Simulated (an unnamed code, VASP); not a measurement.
Hg: VASP beside the unnamed code

INCAR

```
  AGGAC = 1.0
  AGGAX = 1.0
  ALDAC = 0.0
  ALDAX = 1.0
  ALGO = Normal
  EDIFF = 1E-6
  EDIFFG = -0.01
  ENCUT = 600
  GGA = B5
  IBRION = 2
  ISIF = 3
  ISMEAR = -1
  LASPH = T
  LCHARG = F
  LREAL = F
  LWAVE = F
  NELM = 100
  NSW = 80
  PREC = Accurate
  SIGMA = 0.1
```

Contents of KPOINTS:

```
k-points
0
Gamma
  11 11 11
```

The input POSCAR:

```
Hg
1.0
    1.7290008993      0.9982391346      2.2280000000
   -1.7290008993      0.9982391346      2.2280000000
    0.0000000000     -1.9964782693      2.2280000000
Hg
1
Direct
    1.0000000000      0.0000000000      0.0000000000
```

Input for the unnamed code:

```yaml
crystal:
  lattice:
    - [1.7290008993, 0.9982391346, 2.228]
    - [-1.7290008993, 0.9982391346, 2.228]
    - [0.0, -1.9964782693, 2.228]
  atoms:
    - { symbol: Hg, position: [1.0, 0.0, 0.0] }
hamiltonian:
  xc: blyp
  pseudopotentials:
    kind: paw
    paw:
      Hg: "pseudopotentials/Hg.paw"
basis:
  ecutwfc: 420
  fft_grid_basis: typed
kpoints:
  mp_grid: { grid: [11, 11, 11], shift: [0, 0, 0] }
magnetization:
  spin_polarized: false
scf:
  occupations: { method: fermi_dirac, width: 0.1 }
relax:
  max_steps: 60
  f_tol: 0.01
  cell: {}
```

Alike in both runs: task relaxation of cell and atoms; functional BLYP; k mesh 11 × 11 × 11; occupations fermi-dirac, width 0.1 eV; no spin polarisation.

|  | VASP | unnamed code |
| --- | --- | --- |
| version | VASP 6.6.1 | unnamed code |
| potentials or method | VASP PAW PBE potentials, release 64 (Hg), cutoff 600 eV | plane waves (420 eV) with PAW, scalar-relativistic |
| valence electrons in the cell | 12 | 20 |

|  | VASP | unnamed code | unnamed code less VASP |
| --- | --- | --- | --- |
| relaxed volume (Å³/atom) | 51.08 | 127.82 | +76.741 |
| relaxed cell length with the largest relative difference (Å) | 3.914 | 5.235 | +1.3210 |

VASP's potentials were made for PBE, not for BLYP. One of these differences is far larger than is usual between the two programs; its cause wasn't traced. VASP's potentials hold 12 valence electrons a cell and the unnamed code's 20, so a difference there can come from the potentials and not from the codes.

Neither program's run includes spin-orbit coupling. Noted on VASP's run: the volume moved by over 15 %.
